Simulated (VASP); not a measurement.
# C2F in VASP: single point with PBEsol

Aim: the single point of C2F with PBEsol.

Everything below comes from runs of VASP 6.6.1. Logs are shortened: lines on timing, memory, paths and dates and some standing lists are left out, and cuts for length are marked.

**1. The cell of the first run**

The cell holds a slab with vacuum, 12 atoms: a = 2.513 Å, b = 3.554 Å, c = 19.269 Å, α = 90.00°, β = 90.00°, γ = 90.00°.

**2. Single point, PBEsol**

INCAR

```
PREC = Accurate
ENCUT = 520
EDIFF = 1E-6
ISMEAR = -1
SIGMA = 0.05
LREAL = False
LASPH = True
NELM = 120
ALGO = Normal
ISIF = 2
LWAVE = False
LCHARG = False
GGA = PS
NBANDS = 42
GGA_COMPAT = False
NELMDL = -8
```

KPOINTS

```
regular mesh
0
Gamma
  6 4 1
```

POSCAR

```
C2F
1.0
    1.7769010000     -1.7769010000      0.0000000000
    0.0000000000      0.0000000000      3.5538030000
  -13.6255070000    -13.6255070000      0.0000000000
C F
8 4
Direct
    0.9987290000      0.9949960000      0.4047910000
    0.9987060000      0.2595820000      0.5944060000
    0.9987670000      0.9990290000      0.5321510000
    0.9987040000      0.2566110000      0.4671580000
    0.4987090000      0.4952330000      0.5946750000
    0.4987650000      0.7567700000      0.5324000000
    0.4987020000      0.4988780000      0.4675550000
    0.4987360000      0.7593580000      0.4053700000
    0.9987740000      0.1306940000      0.3397060000
    0.9986110000      0.1150030000      0.6587200000
    0.4986190000      0.6338990000      0.6595070000
    0.4987910000      0.6117770000      0.3413130000
```

Potentials or basis: VASP PAW PBE potentials, release 64 (C, F).

The run is started by

```sh
$ cat potpaw_PBE.64/C/POTCAR potpaw_PBE.64/F/POTCAR > POTCAR
$ mpirun -np 1 vasp_std > vasp.out
```

OUTCAR:

```text
PREC = Accurate
   ENCUT = 520
   EDIFF = 1E-6
   ISMEAR = -1
   LREAL = False
   LASPH = True
   NELM = 120
   ISIF = 2
   GGA = PS
   NELMDL = -8

 ion  position               nearest neighbor table
   1  0.999  0.995  0.405-   9 1.34   8 1.51   8 1.51   4 1.52
   2  0.999  0.260  0.594-  10 1.34   5 1.51   5 1.51   3 1.52
   3  0.999  0.999  0.532-   2 1.52   6 1.52   6 1.52   4 1.55
   4  0.999  0.257  0.467-   1 1.52   7 1.52   7 1.52   3 1.55
   5  0.499  0.495  0.595-  11 1.34   2 1.51   2 1.51   6 1.52
   6  0.499  0.757  0.532-   5 1.52   3 1.52   3 1.52   7 1.55
   7  0.499  0.499  0.468-   8 1.51   4 1.52   4 1.52   6 1.55
   8  0.499  0.759  0.405-  12 1.34   1 1.51   1 1.51   7 1.51
   9  0.999  0.131  0.340-   1 1.34
  10  0.999  0.115  0.659-   2 1.34
  11  0.499  0.634  0.660-   5 1.34
  12  0.499  0.612  0.341-   8 1.34

  LATTYP: Found a simple orthorhombic cell.
 ALAT       =     2.5129174932
 B/A-ratio  =     1.4142139603
 C/A-ratio  =     7.6681295131

  Lattice vectors:

 A1 = (   1.7769010000,  -1.7769010000,   0.0000000000)
 A2 = (   0.0000000000,   0.0000000000,   3.5538030000)
 A3 = ( -13.6255070000, -13.6255070000,   0.0000000000)

Analysis of symmetry for initial positions (statically):
=====================================================================
 Subroutine PRICEL returns:
 Original cell was already a primitive cell.

 Routine SETGRP: Setting up the symmetry group for a
 simple orthorhombic supercell.

 Subroutine GETGRP returns: Found  1 space group operations
 (whereof  1 operations were pure point group operations)
 out of a pool of  8 trial point group operations.

The static configuration has the point symmetry C_1 .

Analysis of symmetry for dynamics (positions and initial velocities):
=====================================================================
 Subroutine PRICEL returns:
 Original cell was already a primitive cell.

 Routine SETGRP: Setting up the symmetry group for a
 simple orthorhombic supercell.

 Subroutine GETGRP returns: Found  1 space group operations
 (whereof  1 operations were pure point group operations)
 out of a pool of  8 trial point group operations.

The dynamic configuration has the point symmetry C_1 .

 Subroutine INISYM returns: Found  1 space group operations
 (whereof  1 operations are pure point group operations),
[... 113 lines left out ...]
   POTIM  = 0.5000    time-step for ionic-motion
   TEBEG  =    0.0;   TEEND  =   0.0 temperature during run
   PSTRESS=    0.0 pullay stress
   NELECT =      60.0000    total number of electrons
   NUPDOWN=      -1.0000    fix difference up-down
   EMIN   =  10.00;   EMAX   =-10.00  energy-range for DOS
   EFERMI =   0.00;   METHOD = LEGACY
   ISMEAR =    -1;   SIGMA  =   0.05  broadening in eV -4-tet -1-fermi 0-gaus
   EFERMI_NEDOS =   21; number of points for ismear=-14 and -15
   IALGO  =     38    algorithm
   IMIX   =      4    mixing-type and parameters
     AMIX     =   0.40;   BMIX     =  1.00
     AMIX_MAG =   1.60;   BMIX_MAG =  1.00
  volume/ion in A,a.u.               =      14.34        96.77
  Fermi-wavevector in a.u.,A,eV,Ry     =   1.152247  2.177431 18.064083  1.327673
  Thomas-Fermi vector in A             =   2.288899
   LORBIT       =      0    0 simple, 1 ext, 2 COOP (PROOUT), +10 PAW based schemes
   GGA     = PS    functional components
   LHFCALC =     F    Hartree Fock is set to
   AEXX    =    0.0000 exact exchange contribution
   IVDW    =     0    specifies the selected vdW correction
   LEPSILON=     F    determine dielectric tensor
   LRPA    =     F    only Hartree local field effects (RPA)
 non-spin polarized calculation
  energy-cutoff  :      520.00
  volume of cell :      172.08
 maximum number of plane-waves:      4666
 NGX is ok and might be reduce to    20
   NGX =  9   NGY = 13   NGZ = 71

 number of electron      59.9999992 magnetization

 Free energy of the ion-electron system (eV)
  ---------------------------------------------------
  ext. energy  EPLUGINS =         0.00000000
  ---------------------------------------------------
  free energy    TOTEN  =       -89.35540236 eV

  energy without entropy =      -89.35540236  energy(sigma->0) =      -89.35540236

 E-fermi :  -0.7332     XC(G=0):  -5.9337

 val. band max:       -1.8729780165   @ k =   0.0000   0.0000   0.0000
 cond. band min:       2.2784092106   @ k =   0.0000   0.0000   0.0000
 fundamental gap:      4.1513872270
 Fermi energy:        -0.7332372073

 k-point     1 :       0.0000    0.0000    0.0000
  band No.  band energies     occupation
      1     -28.2398      2.00000
      2     -28.2260      2.00000
      3     -25.3139      2.00000
      4     -25.3125      2.00000
      5     -22.4138      2.00000
      6     -19.3525      2.00000
[... 619 lines left out ...]
     41      10.4090      0.00000
     42      10.4750      0.00000

------------------------ aborting loop because EDIFF is reached ----------------------------------------

  FORCE on cell =-STRESS in cart. coord.  units (eV):
  Direction    XX          YY          ZZ          XY          YZ          ZX
  --------------------------------------------------------------------------------------
  -------------------------------------------------------------------------------------
  Total        8.2037791      8.2176504     28.2261424     -6.0453236     -0.0211332     -0.0210526
  in kB       76.3809918     76.5101394    262.7984877    -56.2847693     -0.1967595     -0.1960091
  external PRESSURE =     138.5632063 kB  Pullay stress =       0.0000000 kB

 VOLUME and BASIS-vectors are now :
 -----------------------------------------------------------------------------
  energy-cutoff  :      520.00
  volume of cell :      172.08
      direct lattice vectors                 reciprocal lattice vectors
     1.776901000 -1.776901000  0.000000000     0.281388777 -0.281388777  0.000000000
     0.000000000  0.000000000  3.553803000     0.000000000  0.000000000  0.281388698
   -13.625507000-13.625507000  0.000000000    -0.036695882 -0.036695882  0.000000000

 POSITION                                       TOTAL-FORCE (eV/Angst)
 -----------------------------------------------------------------------------------
     -3.74084     -7.29013      3.53602        -0.286602     -0.287604     -0.129255
     -6.32448     -9.87368      0.92250         0.279651      0.279532      0.146306
     -5.47612     -9.02554      3.55035         0.011096      0.014736     -0.027686
     -4.59067     -8.13986      0.91194        -0.013833     -0.015841      0.026056
     -7.21659     -8.98890      1.75996         0.263513      0.264135     -0.108217
     -6.36796     -8.14048      2.68941        -0.009392     -0.006247     -0.021963
     -5.48453     -7.25682      1.77291         0.014540      0.011979      0.021532
     -4.63717     -6.40958      2.69861        -0.254773     -0.254233      0.123688
     -2.85394     -6.40339      0.46446         0.302383      0.302945      0.167861
     -7.20096    -10.74983      0.40870        -0.294198     -0.296521     -0.183559
     -8.10012     -9.87211      2.25275        -0.308882     -0.310732      0.171262
     -3.76426     -5.53686      2.17413         0.296496      0.297851     -0.186026
 -----------------------------------------------------------------------------------
    total drift:                                0.001676      0.000529     -0.002386

  FREE ENERGIE OF THE ION-ELECTRON SYSTEM (eV)
  ---------------------------------------------------
  free  energy   TOTEN  =       -89.3554023626 eV

  energy  without entropy=      -89.3554023626  energy(sigma->0) =      -89.35540236
```

Wall time 4.8 min (1 thread of Intel Xeon 8259CL, shared host); peak memory 0.29 GiB.

What came out:

```yaml
Free_energy: -89.3554 eV
Largest_force: 0.470 eV/Å
Band_gap_on_the_k_mesh: 4.15 eV
```

Forces in eV/Å, atoms in the order of the input:
```
C   -0.287 -0.288 -0.129
C    0.280  0.280  0.146
C    0.011  0.015 -0.028
C   -0.014 -0.016  0.026
C    0.264  0.264 -0.108
C   -0.009 -0.006 -0.022
C    0.015  0.012  0.022
C   -0.255 -0.254  0.124
F    0.302  0.303  0.168
F   -0.294 -0.297 -0.184
F   -0.309 -0.311  0.171
F    0.296  0.298 -0.186
```

Levels at points of the mesh, in eV from the valence-band top:
```tsv
k point	band 27	band 28	band 29	band 30	band 31	band 32	band 33	band 34
(0.00, 0.00, 0.00)	-0.86	-0.83	-0.50	0.00	4.15	5.01	5.20	6.79
(0.50, 0.00, 0.00)	-2.43	-2.41	-2.24	-2.24	6.23	6.24	6.56	6.57
(0.00, 0.50, 0.00)	-1.02	-1.01	-0.51	-0.51	4.84	4.87	7.13	7.16
(0.50, 0.50, 0.00)	-1.72	-1.72	-1.63	-1.63	7.76	7.79	9.27	9.29
```

Caveat: the k points lie up to 0.44 Å⁻¹ apart; there is no dipole correction, which matters where the two faces differ; the PAW data sets were made with another functional, which shifts forces and pressure a little.
